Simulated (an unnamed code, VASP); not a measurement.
Ga2O3: VASP beside the unnamed code

Contents of INCAR:

```
SYSTEM = Ga2O3
ALGO = Normal
EDIFF = 1E-6
ENCUT = 520
GGA = CA
ISIF = 2
ISMEAR = 0
LASPH = .TRUE.
LCHARG = .FALSE.
LREAL = .FALSE.
LWAVE = .FALSE.
NBANDS = 55
NELM = 80
PREC = Accurate
SIGMA = 0.01
```

KPOINTS

```
k-points
0
G
  6 6 6
  0 0 0
```

POSCAR

```
Ga2O3
1.0
    2.4922618274      1.4389080369      4.4806422531
   -2.4922618274      1.4389080369      4.4806422531
    0.0000000000     -2.8778160739      4.4806422531
Ga O
4 6
Direct
    0.3554069775      0.3554069775      0.3554069775
    0.1445930225      0.1445930225      0.1445930225
    0.6445930225      0.6445930225      0.6445930225
    0.8554069775      0.8554069775      0.8554069775
    0.5536227358      0.9463772642      0.2500000000
    0.2500000000      0.5536227358      0.9463772642
    0.9463772642      0.2500000000      0.5536227358
    0.4463772642      0.0536227358      0.7500000000
    0.7500000000      0.4463772642      0.0536227358
    0.0536227358      0.7500000000      0.4463772642
```

Input for the unnamed code:

```yaml
crystal:
  lattice:
    - [2.4922618274, 1.4389080369, 4.4806422531]
    - [-2.4922618274, 1.4389080369, 4.4806422531]
    - [0.0, -2.8778160739, 4.4806422531]
  atoms:
    - { symbol: Ga, position: [0.3554069775, 0.3554069775, 0.3554069775] }
    - { symbol: Ga, position: [0.1445930225, 0.1445930225, 0.1445930225] }
    - { symbol: Ga, position: [0.6445930225, 0.6445930225, 0.6445930225] }
    - { symbol: Ga, position: [0.8554069775, 0.8554069775, 0.8554069775] }
    - { symbol: O, position: [0.5536227358, 0.9463772642, 0.25] }
    - { symbol: O, position: [0.25, 0.5536227358, 0.9463772642] }
    - { symbol: O, position: [0.9463772642, 0.25, 0.5536227358] }
    - { symbol: O, position: [0.4463772642, 0.0536227358, 0.75] }
    - { symbol: O, position: [0.75, 0.4463772642, 0.0536227358] }
    - { symbol: O, position: [0.0536227358, 0.75, 0.4463772642] }
kpoints:
  mp_grid: { grid: [6, 6, 6] }
  band_path:
    path:
      - [0.0, 0.0, 0.0]
      - [0.5, 0.5, 0.5]
      - [0.7645799179, 0.2354200821, 0.5]
      - [0.5, -0.2354200821, 0.2354200821]
      - [0.5, 0.0, 0.0]
      - [0.3677100411, -0.3677100411, 0.0]
      - [0.6322899589, 0.0, 0.3677100411]
      - [0.5, 0.0, 0.5]
      - [0.0, 0.166667, -0.166667]
    npoints: 1
hamiltonian:
  xc: lda
scf:
  occupations: { method: fixed }
  n_extra_bands: 6
output:
  forces: true
  stress: true
  eigenvalues: true
```

Alike in both runs: task single point; functional LDA; k mesh 6 × 6 × 6; no spin polarisation.

|  | VASP | unnamed code |
| --- | --- | --- |
| version | VASP 6.6.1 | unnamed code |
| potentials or method | VASP PAW LDA potentials, release 64 (Ga_d, O) | plane waves, PAW |
| plane-wave cutoff (eV) | 520 | 420 |
| occupations | gaussian, width 0.01 eV | fixed |
| valence electrons in the cell | 88 | 88 |

The unnamed code gave:

```
gap on the k mesh at the Fermi level (eV)                     : 2.78
pressure (GPa)                                                : -5.4
traceless stress, the component that is largest in VASP (GPa) : 0.02
rms of the force components (eV/Å)                            : 0.029
```

Task: Which values does VASP return?

Result: gap on the k mesh at the Fermi level (eV): 2.80; pressure (GPa): -3.5; traceless stress, the component that is largest in VASP (GPa): -0.27; rms of the force components (eV/Å): 0.040.

LDA's correlation is that of Perdew and Zunger in VASP and of Perdew and Wang (1992) in the unnamed code. Atom by atom the forces differ by 0.013 eV/Å (rms over components).

How long it took:

- unnamed code: 3.4 s of wall time on 4 threads of an Arm Neoverse V1, started by `dft run input.yaml --threads 4 --pin off --max-ram 9216MiB --backend cpu --events-out ev --progress --plain --runs-dir out`.

Each run was timed once on a host shared with other jobs, which can slow it. A time includes anything else that the run computed. The unnamed code was a development build. These times show the scale of the cost.
